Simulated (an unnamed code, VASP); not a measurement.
# CrO2: VASP beside the unnamed code

```
CELL_PARAMETERS angstrom
4.42100 0.00000 0.00000
0.00000 4.42100 0.00000
0.00000 0.00000 2.91700
ATOMIC_POSITIONS crystal
Cr 0.00000 0.00000 0.00000
Cr 0.50000 0.50000 0.50000
O 0.30100 0.30100 0.00000
O 0.19900 0.80100 0.50000
O 0.69900 0.69900 0.00000
O 0.80100 0.19900 0.50000
```

Alike in both runs: task single point; functional PBE; k mesh 6 × 6 × 9; occupations fermi-dirac, width 0.05 eV; no spin polarisation; Hubbard terms Cr d U = 3.5 eV.

|  | VASP | unnamed code |
| --- | --- | --- |
| version | VASP 6.6.1 | unnamed code |
| potentials or method | VASP PAW PBE potentials, release 64 (Cr_pv, O) | PAW plane waves |
| plane-wave cutoff (eV) | 520 | 420 |
| valence electrons in the cell | 48 | 52 |

|  | VASP | unnamed code | unnamed code less VASP |
| --- | --- | --- | --- |
| pressure (GPa) | 0.9 | -1.6 | -2.47 |
| traceless stress, the component that is largest in VASP (GPa) | -9.32 | -13.53 | -4.214 |
| rms of the force components (eV/Å) | 0.315 | 0.160 | -0.1552 |

The programs project onto different local orbitals, so the same U acts differently, and such runs can settle in different states. Atom by atom the forces differ by 0.474 eV/Å (rms over components). VASP's potentials hold 48 valence electrons a cell and the unnamed code's 52, so a difference there can come from the potentials and not from the codes. The unnamed code's warnings: filled band counts differ across k points.

How long it took:

|  | VASP | unnamed code |
| --- | --- | --- |
| wall time | not given | 8 s |
| run on | 1 core | 2 threads |
| processor | Intel Xeon 6975P-C (Granite Rapids) | Intel Xeon Platinum 8259CL (Skylake/Cascade Lake) |
| launch command | `mpirun -np 1 vasp_std > vasp.out` | `dft run input.yaml --threads 2 --pin off --max-ram 5632MiB --backend cpu --events-out ev --progress --plain --runs-dir out` |

Each run was timed once on a host shared with other jobs, which can slow it. A time includes anything else that the run computed. The unnamed code was a development build.
